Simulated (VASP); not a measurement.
# Au in VASP: single point with PBE

Aim: the single point of Au with PBE.

Everything below comes from runs of VASP 6.6.1. Logs are shortened: lines on timing, memory, paths and dates and some standing lists are left out, and cuts for length are marked.

**1. The cell of the first run**

The cell holds a sublattice, 2 atoms: a = 5.600 Å, b = 5.848 Å, c = 5.848 Å, α = 76.75°, β = 61.39°, γ = 61.39°.

**2. Single point, PBE**

INCAR

```
SYSTEM = Au
PREC = Accurate ; ENCUT = 400
EDIFF = 1E-6 ; ISMEAR = 0
SIGMA = 0.1 ; LREAL = .False.
LASPH = .True. ; NELM = 120
ALGO = Normal ; ISIF = 2
LWAVE = .False. ; LCHARG = .False.
GGA = PE ; NBANDS = 18
GGA_COMPAT = .False.
```

KPOINTS

```
Automatic mesh
0
Gamma
  8 8 8
  0 0 0
```

POSCAR

```
Au
1.0
    0.0000000000      0.0000000000      5.6000000000
   -3.6300000000      3.6300000000      2.8000000000
   -3.6300000000     -3.6300000000      2.8000000000
Au
2
Direct
    0.2500000000      0.0000000000      0.0000000000
    0.7500000000      0.0000000000      0.0000000000
```

Potentials or basis: VASP PAW PBE potentials, release 64 (Au).

On the command line:

```console
$ cat potpaw_PBE.64/Au/POTCAR > POTCAR
$ mpirun -np 1 vasp_std > vasp.out
```

OUTCAR:

```text
SYSTEM = Au
   PREC = Accurate
   ENCUT = 400
   EDIFF = 1E-6
   ISMEAR = 0
   LREAL = .False.
   LASPH = .True.
   NELM = 120
   ISIF = 2
   GGA = PE

 ion  position               nearest neighbor table
   1  0.250  0.000  0.000-   2 2.80   2 2.80
   2  0.750  0.000  0.000-   1 2.80   1 2.80

  LATTYP: Found a body centered tetragonal cell.
 ALAT       =     7.2600000000
 C/A-ratio  =     0.7713498623

  Lattice vectors:

 A1 = (  -3.6300000000,   3.6300000000,  -2.8000000000)
 A2 = (   3.6300000000,  -3.6300000000,  -2.8000000000)
 A3 = (  -3.6300000000,  -3.6300000000,   2.8000000000)

Analysis of symmetry for initial positions (statically):
=====================================================================
 Subroutine PRICEL returns following result:

  LATTYP: Found a simple tetragonal cell.
 ALAT       =     5.1335952314
 C/A-ratio  =     0.5454267183

  Lattice vectors:

 A1 = (  -3.6300000000,   3.6300000000,   0.0000000000)
 A2 = (  -3.6300000000,  -3.6300000000,   0.0000000000)
 A3 = (   0.0000000000,   0.0000000000,   2.8000000000)

   2 primitive cells build up your supercell.

 Routine SETGRP: Setting up the symmetry group for a
 body centered tetragonal supercell.

 Subroutine GETGRP returns: Found 16 space group operations
 (whereof 16 operations were pure point group operations)
 out of a pool of 16 trial point group operations.

The static configuration has the point symmetry D_4h.

Analysis of symmetry for dynamics (positions and initial velocities):
=====================================================================
 Subroutine PRICEL returns following result:

  LATTYP: Found a simple tetragonal cell.
 ALAT       =     5.1335952314
 C/A-ratio  =     0.5454267183

  Lattice vectors:

 A1 = (  -3.6300000000,   3.6300000000,   0.0000000000)
 A2 = (  -3.6300000000,  -3.6300000000,   0.0000000000)
 A3 = (   0.0000000000,   0.0000000000,   2.8000000000)

   2 primitive cells build up your supercell.

 Routine SETGRP: Setting up the symmetry group for a
 body centered tetragonal supercell.

 Subroutine GETGRP returns: Found 16 space group operations
 (whereof 16 operations were pure point group operations)
 out of a pool of 16 trial point group operations.

The dynamic configuration has the point symmetry D_4h.

 Subroutine INISYM returns: Found 16 space group operations
 (whereof 16 operations are pure point group operations),
 and found     2 'primitive' translations

----------------------------------------------------------------------------------------

                                     Primitive cell

  volume of cell :      73.7906

  direct lattice vectors                    reciprocal lattice vectors
    -3.630000000  3.630000000  0.000000000    -0.137741047  0.137741047  0.000000000
    -3.630000000 -3.630000000  0.000000000    -0.137741047 -0.137741047  0.000000000
     0.000000000  0.000000000  2.800000000     0.000000000  0.000000000  0.357142857

  length of vectors
     5.133595231  5.133595231  2.800000000     0.194795257  0.194795257  0.357142857

  position of ions in fractional coordinates (direct lattice)
     0.000000000  0.000000000  0.500000000

  ion indices of the primitive-cell ions
   primitive index   ion index
                 1           1

----------------------------------------------------------------------------------------

 KPOINTS: Automatic mesh

Automatic generation of k-mesh.
 Grid dimensions read from file:
 generate k-points for:    8    8    8

 Generating k-lattice:

  Cartesian coordinates                     Fractional coordinates (reciprocal lattice)
     0.017217631  0.000000000  0.022321429     0.125000000  0.000000000  0.000000000
    -0.017217631  0.017217631  0.000000000     0.000000000  0.125000000  0.000000000
    -0.017217631 -0.017217631  0.000000000     0.000000000  0.000000000  0.125000000

  Length of vectors
     0.028190299  0.024349407  0.024349407

  Shift w.r.t. Gamma in fractional coordinates (k-lattice)
     0.000000000  0.000000000  0.000000000

 Subroutine IBZKPT returns following result:
 ===========================================

 Found     59 irreducible k-points:

 Following reciprocal coordinates:
            Coordinates               Weight
  0.000000  0.000000  0.000000      1.000000
  0.125000  0.000000  0.000000      8.000000
  0.250000  0.000000  0.000000      8.000000
  0.375000 -0.000000 -0.000000      8.000000
  0.500000  0.000000  0.000000      4.000000
  0.000000  0.125000  0.000000      4.000000
[... 16 lines left out ...]
  0.250000  0.125000  0.125000      2.000000
  0.375000  0.125000  0.125000      8.000000
 [... further k-points ...]
   k-points           NKPTS =     59   k-points in BZ     NKDIM =     59   number of bands    NBANDS=     18
   number of dos      NEDOS =    301   number of ions     NIONS =      2
   total plane-waves  NPLWV =  64000
   dimension x,y,z NGX =    40 NGY =   40 NGZ =   40
   dimension x,y,z NGXF=    80 NGYF=   80 NGZF=   80
   ions per type =               2
   NGX,Y,Z   is equivalent  to a cutoff of  11.87, 11.37, 11.37 a.u.
   NGXF,Y,Z  is equivalent  to a cutoff of  23.75, 22.74, 22.74 a.u.
 SYSTEM =  Au
   PREC   = accura    normal or accurate (medium, high low for compatibility)
   ISTART =      0    job   : 0-new  1-cont  2-samecut
   ICHARG =      2    charge: 1-file 2-atom 10-const
   ISPIN  =      1    spin polarized calculation?
   LNONCOLLINEAR =      F non collinear calculations
   LSORBIT =      F    spin-orbit coupling
   LASPH  =      T    aspherical Exc in radial PAW
   ENCUT  =  400.0 eV  29.40 Ry    5.42 a.u.   9.13  9.54  9.54*2*pi/ulx,y,z
   NELM   =    120;   NELMIN=  2; NELMDL= -5     # of ELM steps
   EDIFF  = 0.1E-05   stopping-criterion for ELM
   LREAL  =      F    real-space projection
   EDIFFG = 0.1E-04   stopping-criterion for IOM
   NSW    =      0    number of steps for IOM
   IBRION =     -1    ionic relax: 0-MD 1-quasi-New 2-CG
   NFREE  =      0    steps in history (QN), initial steepest desc. (CG)
   ISIF   =      2    stress and relaxation
   ISYM   =      2    0-nonsym 1-usesym 2-fastsym
   POTIM  = 0.5000    time-step for ionic-motion
   TEBEG  =    0.0;   TEEND  =   0.0 temperature during run
   PSTRESS=    0.0 pullay stress
   NELECT =      22.0000    total number of electrons
   NUPDOWN=      -1.0000    fix difference up-down
   EMIN   =  10.00;   EMAX   =-10.00  energy-range for DOS
   EFERMI =   0.00;   METHOD = LEGACY
   ISMEAR =     0;   SIGMA  =   0.10  broadening in eV -4-tet -1-fermi 0-gaus
   EFERMI_NEDOS =   21; number of points for ismear=-14 and -15
   IALGO  =     38    algorithm
   IMIX   =      4    mixing-type and parameters
     AMIX     =   0.40;   BMIX     =  1.00
     AMIX_MAG =   1.60;   BMIX_MAG =  1.00
  volume/ion in A,a.u.               =      73.79       497.96
  Fermi-wavevector in a.u.,A,eV,Ry     =   0.868038  1.640354 10.251849  0.753490
  Thomas-Fermi vector in A             =   1.986658
   LORBIT       =      0    0 simple, 1 ext, 2 COOP (PROOUT), +10 PAW based schemes
   GGA     = PE    functional components
   LHFCALC =     F    Hartree Fock is set to
   AEXX    =    0.0000 exact exchange contribution
   IVDW    =     0    specifies the selected vdW correction
   LEPSILON=     F    determine dielectric tensor
   LRPA    =     F    only Hartree local field effects (RPA)
 non-spin polarized calculation
 Gauss-broadening in eV      SIGMA  =   0.10
  energy-cutoff  :      400.00
  volume of cell :      147.58
 maximum number of plane-waves:      2701
 NGX is ok and might be reduce to    40
   NGX = 19   NGY = 19   NGZ = 19

 number of electron      21.9999991 magnetization

 Free energy of the ion-electron system (eV)
  ---------------------------------------------------
  ext. energy  EPLUGINS =         0.00000000
  ---------------------------------------------------
  free energy    TOTEN  =        -3.28172832 eV

  energy without entropy =       -3.27389387  energy(sigma->0) =       -3.27781109

 E-fermi :  -3.1844     XC(G=0):  -5.2659

 val. band max:       -3.1950386368   @ k =   0.5000  -0.3750   0.1250
 cond. band min:      -3.1756749194   @ k =   0.5000  -0.2500   0.2500
 fundamental gap:      0.0193637174
 Fermi energy:        -3.1844164601

 k-point     1 :       0.0000    0.0000    0.0000
  band No.  band energies     occupation
      1      -6.8378      2.00000
      2      -5.1989      2.00000
      3      -5.1989      2.00000
      4      -4.2985      2.00000
      5      -4.1980      2.00000
      6      -4.1874      2.00000
[... 10 lines left out ...]
     17       5.2097      0.00000
     18       5.2097      0.00000

 k-point     2 :       0.1250    0.0000    0.0000
  band No.  band energies     occupation
      1      -6.7013      2.00000
      2      -5.1444      2.00000
      3      -5.1443      2.00000
      4      -4.2801      2.00000
      5      -4.1882      2.00000
      6      -4.1276      2.00000
[... 10 lines left out ...]
     17       4.8193      0.00000
     18       4.8494      0.00000

 k-point     3 :       0.2500    0.0000    0.0000
  band No.  band energies     occupation
      1      -6.2992      2.00000
      2      -4.9849      2.00000
      3      -4.9843      2.00000
      4      -4.2283      2.00000
      5      -4.1599      2.00000
      6      -3.9552      2.00000
[... 10 lines left out ...]
     17       5.5254      0.00000
     18       5.5571      0.00000

 k-point     4 :       0.3750   -0.0000   -0.0000
  band No.  band energies     occupation
      1      -5.6604      2.00000
      2      -4.7322      2.00000
      3      -4.7306      2.00000
      4      -4.1559      2.00000
      5      -4.1212      2.00000
      6      -4.1164      2.00000
[... 375 lines left out ...]
      4      -4.2806      2.00000
      5      -4.2070      2.00000
      6      -4.1049      2.00000
[... 10 lines left out ...]
     17       5.3270      0.00000
     18       5.3952      0.00000

 k-point    23 :       0.2500    0.1250    0.1250
  band No.  band energies     occupation
      1      -6.3054      2.00000
      2      -4.9889      2.00000
      3      -4.9889      2.00000
      4      -4.2448      2.00000
      5      -4.1517      2.00000
      6      -4.0316      2.00000
[... 10 lines left out ...]
     17       4.4932      0.00000
     18       5.6978      0.00000

 k-point    24 :       0.3750    0.1250    0.1250
  band No.  band energies     occupation
      1      -5.6686      2.00000
      2      -4.7396      2.00000
      3      -4.7394      2.00000
      4      -4.1812      2.00000
      5      -4.1139      2.00000
      6      -4.1018      2.00000
[... 10 lines left out ...]
     17       5.1892      0.00000
     18       5.7770      0.00000

 [... further k-points ...]
[... 5 lines left out ...]
  --------------------------------------------------------------------------------------
  -------------------------------------------------------------------------------------
  Total       -0.2375255     -0.2375255     -5.1426161      0.0000000      0.0000000      0.0000000
  in kB       -2.5786335     -2.5786335    -55.8294587      0.0000000      0.0000000      0.0000000
  external PRESSURE =     -20.3289086 kB  Pullay stress =       0.0000000 kB

 VOLUME and BASIS-vectors are now :
 -----------------------------------------------------------------------------
  energy-cutoff  :      400.00
  volume of cell :      147.58
      direct lattice vectors                 reciprocal lattice vectors
     0.000000000  0.000000000  5.600000000     0.137741047  0.000000000  0.178571429
    -3.630000000  3.630000000  2.800000000    -0.137741047  0.137741047  0.000000000
    -3.630000000 -3.630000000  2.800000000    -0.137741047 -0.137741047  0.000000000

 POSITION                                       TOTAL-FORCE (eV/Angst)
 -----------------------------------------------------------------------------------
      0.00000      0.00000      1.40000         0.000000      0.000000      0.000000
      0.00000      0.00000      4.20000         0.000000      0.000000     -0.000000
 -----------------------------------------------------------------------------------
    total drift:                                0.000000     -0.000000     -0.000000

  FREE ENERGIE OF THE ION-ELECTRON SYSTEM (eV)
  ---------------------------------------------------
  free  energy   TOTEN  =        -3.2817283177 eV

  energy  without entropy=       -3.2738938671  energy(sigma->0) =       -3.27781109
```

Wall time 2 min (1 thread of Intel Xeon 8259CL, shared host); peak memory 0.28 GiB.

What came out:

| Quantity | Value |
| --- | --- |
| Free energy | -3.2817 eV |
| Pressure | -2.0 GPa |
| Band gap on the k mesh | zero (bands 11 and 12 overlap by 0.04 eV) |

Stress tensor (GPa, compression positive):
```
-0.26  0.00  0.00
 0.00 -0.26  0.00
 0.00  0.00 -5.58
```

Levels at points of the mesh, in eV from the Fermi level:
```tsv
k point	band 7	band 8	band 9	band 10	band 11	band 12	band 13	band 14	band 15	band 16
(0.00, 0.00, 0.00)	-0.72	-0.67	-0.16	-0.16	-0.16	4.83	5.35	5.71	5.71	7.43
(0.50, 0.00, 0.00)	-0.88	-0.88	-0.88	-0.88	-0.03	-0.03	5.98	5.98	6.33	6.33
(0.00, 0.50, 0.00)	-0.70	-0.62	-0.22	-0.17	-0.16	3.38	4.56	5.06	6.10	7.86
(0.00, 0.50, 0.50)	-0.69	-0.36	-0.30	-0.17	-0.17	3.93	3.93	4.26	4.74	7.11
```

Caveat: spin-orbit coupling is left out, which moves the levels of the heavy elements.
